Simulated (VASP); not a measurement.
# SiO2 (I4/mmm) in VASP: further runs

The runs below take SiO2 through single point, with PBE.

All numbers are computed with VASP 6.6.1; they aren't measurements. Logs are shortened: lines on timing, memory, paths and dates and some standing lists are left out, and cuts for length are marked.

## 1. The cell of the first run

Symmetry: I4/mmm, No. 139, tetragonal system. The conventional cell has a = 8.898 Å, b = 8.898 Å, c = 5.245 Å, α = 90.00°, β = 90.00°, γ = 90.00°. Within 2.1 Å of Si (site symmetry m2m) lie 4 O at 1.60 to 1.61 Å. Within 2.1 Å of O (site symmetry 2/m) lie 2 Si at 1.60 Å. O (site symmetry m2m) has 2 Si at 1.61 Å within 2.1 Å.

## 2. Single point, PBE (17.30 Å³/atom)

Contents of INCAR:

```
SYSTEM = SiO2
PREC     = Accurate       ! precision mode
ENCUT    = 520            ! plane-wave cutoff, eV
EDIFF    = 1E-6           ! SCF threshold, eV
ISMEAR   = 0              ! smearing method
SIGMA    = 0.02           ! smearing width, eV
LREAL    = .False.        ! projectors in reciprocal space
LASPH    = .True.         ! aspherical terms in the spheres
NELM     = 100            ! most SCF steps
ALGO     = Normal         ! electronic algorithm
ISIF     = 2              ! what is computed and relaxed
LWAVE    = .False.        ! write WAVECAR
LCHARG   = .True.         ! write CHGCAR
GGA      = PE             ! functional
LELF     = .True.         ! ELF
LVHAR    = .True.       
NBANDS   = 44             ! bands
```

Contents of KPOINTS:

```
regular mesh
0
Gamma
  6 6 6
  0 0 0
```

Contents of POSCAR:

```
SiO2
1.0
   -4.4488057408      4.4488057408      2.6227278288
    4.4488057408     -4.4488057408      2.6227278288
    4.4488057408      4.4488057408     -2.6227278288
Si O
4 8
Direct
    0.1773337411      0.1773337411      0.3546674822
    0.8226662589      0.1773337411      0.0000000000
    0.1773337411      0.8226662589      0.0000000000
    0.8226662589      0.8226662589      0.6453325178
    0.5000000000      0.5000000000      0.5000000000
    0.0000000000      0.5000000000      0.0000000000
    0.5000000000      0.0000000000      0.0000000000
    0.0000000000      0.0000000000      0.5000000000
    0.0000000000      0.2119380652      0.2119380652
    0.7880619348      0.0000000000      0.7880619348
    0.2119380652      0.0000000000      0.2119380652
    0.0000000000      0.7880619348      0.7880619348
```

Potentials or basis: VASP PAW PBE potentials, release 64 (Si, O).

On the command line:

```bash
$ cat potpaw_PBE.64/Si/POTCAR potpaw_PBE.64/O/POTCAR > POTCAR
$ mpirun -np 1 vasp_std > vasp.out
```

OUTCAR:

```text
SYSTEM = SiO2
   PREC = Accurate
   ENCUT = 520
   EDIFF = 1E-6
   ISMEAR = 0
   LREAL = .False.
   LASPH = .True.
   NELM = 100
   ISIF = 2
   GGA = PE

 ion  position               nearest neighbor table
   1  0.177  0.177  0.355-   5 1.60   8 1.60   9 1.61  11 1.61
   2  0.823  0.177  0.000-   6 1.60   7 1.60   9 1.61  10 1.61
   3  0.177  0.823  0.000-   6 1.60   7 1.60  11 1.61  12 1.61
   4  0.823  0.823  0.645-   5 1.60   8 1.60  10 1.61  12 1.61
   5  0.500  0.500  0.500-   1 1.60   4 1.60
   6  0.000  0.500  0.000-   2 1.60   3 1.60
   7  0.500  0.000  0.000-   2 1.60   3 1.60
   8  0.000  0.000  0.500-   1 1.60   4 1.60
   9  0.000  0.212  0.212-   1 1.61   2 1.61
  10  0.788  0.000  0.788-   2 1.61   4 1.61
  11  0.212  0.000  0.212-   1 1.61   3 1.61
  12  0.000  0.788  0.788-   3 1.61   4 1.61

  LATTYP: Found a body centered tetragonal cell.
 ALAT       =     8.8976114816
 C/A-ratio  =     0.5895352554

  Lattice vectors:

 A1 = (  -4.4488057408,   4.4488057408,   2.6227278288)
 A2 = (   4.4488057408,  -4.4488057408,   2.6227278288)
 A3 = (   4.4488057408,   4.4488057408,  -2.6227278288)

Analysis of symmetry for initial positions (statically):
=====================================================================
 Subroutine PRICEL returns:
 Original cell was already a primitive cell.

 Routine SETGRP: Setting up the symmetry group for a
 body centered tetragonal supercell.

 Subroutine GETGRP returns: Found 16 space group operations
 (whereof 16 operations were pure point group operations)
 out of a pool of 16 trial point group operations.

The static configuration has the point symmetry D_4h.

Analysis of symmetry for dynamics (positions and initial velocities):
=====================================================================
 Subroutine PRICEL returns:
 Original cell was already a primitive cell.

 Routine SETGRP: Setting up the symmetry group for a
 body centered tetragonal supercell.

 Subroutine GETGRP returns: Found 16 space group operations
 (whereof 16 operations were pure point group operations)
 out of a pool of 16 trial point group operations.

The dynamic configuration has the point symmetry D_4h.

 Subroutine INISYM returns: Found 16 space group operations
 (whereof 16 operations are pure point group operations),
 and found     1 'primitive' translations

----------------------------------------------------------------------------------------

                                     Primitive cell

  volume of cell :     207.6348

  direct lattice vectors                    reciprocal lattice vectors
    -4.448805741  4.448805741  2.622727829     0.000000000  0.112389713  0.190641207
     4.448805741 -4.448805741  2.622727829     0.112389713  0.000000000  0.190641207
     4.448805741  4.448805741 -2.622727829     0.112389713  0.112389713  0.000000000

  length of vectors
     6.816336722  6.816336722  6.816336722     0.221304129  0.221304129  0.158943056

  position of ions in fractional coordinates (direct lattice)
     0.177333741  0.177333741  0.354667482
     0.822666259  0.177333741  0.000000000
     0.177333741  0.822666259  0.000000000
     0.822666259  0.822666259  0.645332518
     0.500000000  0.500000000  0.500000000
     1.000000000  0.500000000  0.000000000
     0.500000000  1.000000000  0.000000000
     0.000000000  0.000000000  0.500000000
     0.000000000  0.211938065  0.211938065
     0.788061935  0.000000000  0.788061935
     0.211938065  0.000000000  0.211938065
     0.000000000  0.788061935  0.788061935

  ion indices of the primitive-cell ions
   primitive index   ion index
                 1           1
                 2           2
                 3           3
                 4           4
                 5           5
                 6           6
                 7           7
                 8           8
                 9           9
                10          10
                11          11
                12          12

----------------------------------------------------------------------------------------

 KPOINTS: regular mesh

Automatic generation of k-mesh.
 Grid dimensions read from file:
 generate k-points for:    6    6    6

 Generating k-lattice:

  Cartesian coordinates                     Fractional coordinates (reciprocal lattice)
     0.000000000  0.018731619  0.031773535     0.166666667 -0.000000000  0.000000000
     0.018731619  0.000000000  0.031773535    -0.000000000  0.166666667  0.000000000
     0.018731619  0.018731619  0.000000000     0.000000000  0.000000000  0.166666667

  Length of vectors
     0.036884022  0.036884022  0.026490509

  Shift w.r.t. Gamma in fractional coordinates (k-lattice)
     0.000000000  0.000000000  0.000000000

 Subroutine IBZKPT returns following result:
 ===========================================

 Found     30 irreducible k-points:

 Following reciprocal coordinates:
            Coordinates               Weight
  0.000000  0.000000  0.000000      1.000000
  0.166667  0.000000 -0.000000      8.000000
  0.333333  0.000000 -0.000000      8.000000
  0.500000  0.000000 -0.000000      4.000000
  0.166667  0.166667 -0.000000      8.000000
  0.333333  0.166667 -0.000000     16.000000
[... 16 lines left out ...]
 -0.333333 -0.333333  0.166667      8.000000
 -0.166667 -0.333333  0.166667      8.000000
 [... further k-points ...]
   k-points           NKPTS =     30   k-points in BZ     NKDIM =     30   number of bands    NBANDS=     44
   number of dos      NEDOS =    301   number of ions     NIONS =     12
   total plane-waves  NPLWV = 157464
   dimension x,y,z NGX =    54 NGY =   54 NGZ =   54
   dimension x,y,z NGXF=   108 NGYF=  108 NGZF=  108
   ions per type =               4   8
   NGX,Y,Z   is equivalent  to a cutoff of  13.17, 13.17, 13.17 a.u.
   NGXF,Y,Z  is equivalent  to a cutoff of  26.34, 26.34, 26.34 a.u.
 SYSTEM =  SiO2
   PREC   = accura    normal or accurate (medium, high low for compatibility)
   ISTART =      0    job   : 0-new  1-cont  2-samecut
   ICHARG =      2    charge: 1-file 2-atom 10-const
   ISPIN  =      1    spin polarized calculation?
   LNONCOLLINEAR =      F non collinear calculations
   LSORBIT =      F    spin-orbit coupling
   LASPH  =      T    aspherical Exc in radial PAW
   ENCUT  =  520.0 eV  38.22 Ry    6.18 a.u.  12.67 12.67 12.67*2*pi/ulx,y,z
   NELM   =    100;   NELMIN=  2; NELMDL= -5     # of ELM steps
   EDIFF  = 0.1E-05   stopping-criterion for ELM
   LREAL  =      F    real-space projection
   EDIFFG = 0.1E-04   stopping-criterion for IOM
   NSW    =      0    number of steps for IOM
   IBRION =     -1    ionic relax: 0-MD 1-quasi-New 2-CG
   NFREE  =      0    steps in history (QN), initial steepest desc. (CG)
   ISIF   =      2    stress and relaxation
   ISYM   =      2    0-nonsym 1-usesym 2-fastsym
   POTIM  = 0.5000    time-step for ionic-motion
   TEBEG  =    0.0;   TEEND  =   0.0 temperature during run
   PSTRESS=    0.0 pullay stress
   NELECT =      64.0000    total number of electrons
   NUPDOWN=      -1.0000    fix difference up-down
   EMIN   =  10.00;   EMAX   =-10.00  energy-range for DOS
   EFERMI =   0.00;   METHOD = LEGACY
   ISMEAR =     0;   SIGMA  =   0.02  broadening in eV -4-tet -1-fermi 0-gaus
   EFERMI_NEDOS =   21; number of points for ismear=-14 and -15
   IALGO  =     38    algorithm
   IMIX   =      4    mixing-type and parameters
     AMIX     =   0.40;   BMIX     =  1.00
     AMIX_MAG =   1.60;   BMIX_MAG =  1.00
  volume/ion in A,a.u.               =      17.30       116.77
  Fermi-wavevector in a.u.,A,eV,Ry     =   1.105863  2.089779 16.639023  1.222934
  Thomas-Fermi vector in A             =   2.242356
   LORBIT       =      0    0 simple, 1 ext, 2 COOP (PROOUT), +10 PAW based schemes
   GGA     = PE    functional components
   LHFCALC =     F    Hartree Fock is set to
   AEXX    =    0.0000 exact exchange contribution
   IVDW    =     0    specifies the selected vdW correction
   LEPSILON=     F    determine dielectric tensor
   LRPA    =     F    only Hartree local field effects (RPA)
 non-spin polarized calculation
 Gauss-broadening in eV      SIGMA  =   0.02
  energy-cutoff  :      520.00
  volume of cell :      207.63
 maximum number of plane-waves:      5629
 NGX is ok and might be reduce to    54

 number of electron      64.0000027 magnetization

 Free energy of the ion-electron system (eV)
  ---------------------------------------------------
  ext. energy  EPLUGINS =         0.00000000
  ---------------------------------------------------
  free energy    TOTEN  =       -94.77517323 eV

  energy without entropy =      -94.77517323  energy(sigma->0) =      -94.77517323

 E-fermi :  -0.8699     XC(G=0):  -7.3683

 val. band max:       -0.9996790642   @ k =   0.0000   0.0000   0.0000
 cond. band min:       4.4238007214   @ k =   0.0000   0.0000   0.0000
 fundamental gap:      5.4234797855
 Fermi energy:        -0.8698612927

 k-point     1 :       0.0000    0.0000    0.0000
  band No.  band energies     occupation
      1     -20.5227      2.00000
      2     -19.6375      2.00000
      3     -19.1224      2.00000
      4     -19.1224      2.00000
      5     -18.4984      2.00000
      6     -18.4827      2.00000
[... 36 lines left out ...]
     43      10.0388      0.00000
     44      10.0894      0.00000

 k-point     2 :       0.1667    0.0000   -0.0000
  band No.  band energies     occupation
      1     -20.4546      2.00000
      2     -19.6410      2.00000
      3     -19.2224      2.00000
      4     -19.1186      2.00000
      5     -18.5014      2.00000
      6     -18.4842      2.00000
[... 36 lines left out ...]
     43       9.6413      0.00000
     44       9.9691      0.00000

 k-point     3 :       0.3333    0.0000   -0.0000
  band No.  band energies     occupation
      1     -20.2732      2.00000
      2     -19.6450      2.00000
      3     -19.4678      2.00000
      4     -19.1189      2.00000
      5     -18.5072      2.00000
      6     -18.4862      2.00000
[... 36 lines left out ...]
     43       9.7324      0.00000
     44      10.0365      0.00000

 k-point     4 :       0.5000    0.0000   -0.0000
  band No.  band energies     occupation
      1     -20.1222      2.00000
      2     -19.6506      2.00000
      3     -19.6456      2.00000
      4     -19.1228      2.00000
      5     -18.5099      2.00000
      6     -18.4874      2.00000
[... 882 lines left out ...]
     43       9.6774      0.00000
     44      10.2486      0.00000

 k-point    23 :      -0.3333   -0.3333    0.1667
  band No.  band energies     occupation
      1     -20.0434      2.00000
      2     -19.8822      2.00000
      3     -19.7061      2.00000
      4     -18.8584      2.00000
      5     -18.5148      2.00000
      6     -18.4949      2.00000
[... 36 lines left out ...]
     43       9.6984      0.00000
     44      10.1133      0.00000

 k-point    24 :      -0.1667   -0.3333    0.1667
  band No.  band energies     occupation
      1     -20.1234      2.00000
      2     -19.6485      2.00000
      3     -19.6473      2.00000
      4     -19.1186      2.00000
      5     -18.5100      2.00000
      6     -18.4913      2.00000
[... 36 lines left out ...]
     43      10.0878      0.00000
     44      10.2208      0.00000

 [... further k-points ...]

------------------------ aborting loop because EDIFF is reached ----------------------------------------

  FORCE on cell =-STRESS in cart. coord.  units (eV):
  Direction    XX          YY          ZZ          XY          YZ          ZX
  --------------------------------------------------------------------------------------
  -------------------------------------------------------------------------------------
  Total        5.2620019      5.2620019      5.2873993      0.0000000      0.0000000     -0.0000000
  in kB       40.6033140     40.6033140     40.7992884      0.0000000      0.0000000     -0.0000000
  external PRESSURE =      40.6686388 kB  Pullay stress =       0.0000000 kB

 VOLUME and BASIS-vectors are now :
 -----------------------------------------------------------------------------
  energy-cutoff  :      520.00
  volume of cell :      207.63
      direct lattice vectors                 reciprocal lattice vectors
    -4.448805741  4.448805741  2.622727829     0.000000000  0.112389713  0.190641207
     4.448805741 -4.448805741  2.622727829     0.112389713  0.000000000  0.190641207
     4.448805741  4.448805741 -2.622727829     0.112389713  0.112389713  0.000000000

 POSITION                                       TOTAL-FORCE (eV/Angst)
 -----------------------------------------------------------------------------------
      1.57785      1.57785      0.00000         0.021954      0.021954     -0.000000
     -2.87096      2.87096      2.62273         0.021954     -0.021954     -0.000000
      2.87096     -2.87096      2.62273        -0.021954      0.021954      0.000000
      2.87096      2.87096      2.62273        -0.021954     -0.021954      0.000000
      2.22440      2.22440      1.31136         0.000000     -0.000000     -0.000000
      2.22440     -2.22440      1.31136        -0.000000     -0.000000     -0.000000
     -2.22440      2.22440      1.31136        -0.000000     -0.000000     -0.000000
      2.22440      2.22440     -1.31136        -0.000000     -0.000000     -0.000000
      1.88574      0.00000      0.00000        -0.013646     -0.000000     -0.000000
      0.00000      7.01187      0.00000         0.000000      0.013646      0.000000
      0.00000      1.88574      0.00000        -0.000000     -0.013646     -0.000000
      7.01187      0.00000      0.00000         0.013646     -0.000000      0.000000
 -----------------------------------------------------------------------------------
    total drift:                                0.000000      0.000000     -0.000000

  FREE ENERGIE OF THE ION-ELECTRON SYSTEM (eV)
  ---------------------------------------------------
  free  energy   TOTEN  =       -94.7751732317 eV

  energy  without entropy=      -94.7751732317  energy(sigma->0) =      -94.77517323
```

Wall time 5.6 min (1 thread of Intel Xeon Platinum 8488C (Sapphire Rapids), shared host); peak memory 0.49 GiB.

Results:

```
Free energy            : -94.7752 eV
Pressure               : 4.1 GPa
Largest force          : 0.031 eV/Å
Band gap on the k mesh : 5.42 eV
```

Forces in eV/Å, atoms in the order of the input:
```
Si   0.022  0.022  0.000
Si   0.022 -0.022  0.000
Si  -0.022  0.022  0.000
Si  -0.022 -0.022  0.000
O    0.000  0.000  0.000
O    0.000  0.000  0.000
O    0.000  0.000  0.000
O    0.000  0.000  0.000
O   -0.014  0.000  0.000
O    0.000  0.014  0.000
O    0.000 -0.014  0.000
O    0.014  0.000  0.000
```

Caveat: the cell stands under pressure. A k mesh can miss the band edges.

(Continued in part 2 of 2.)
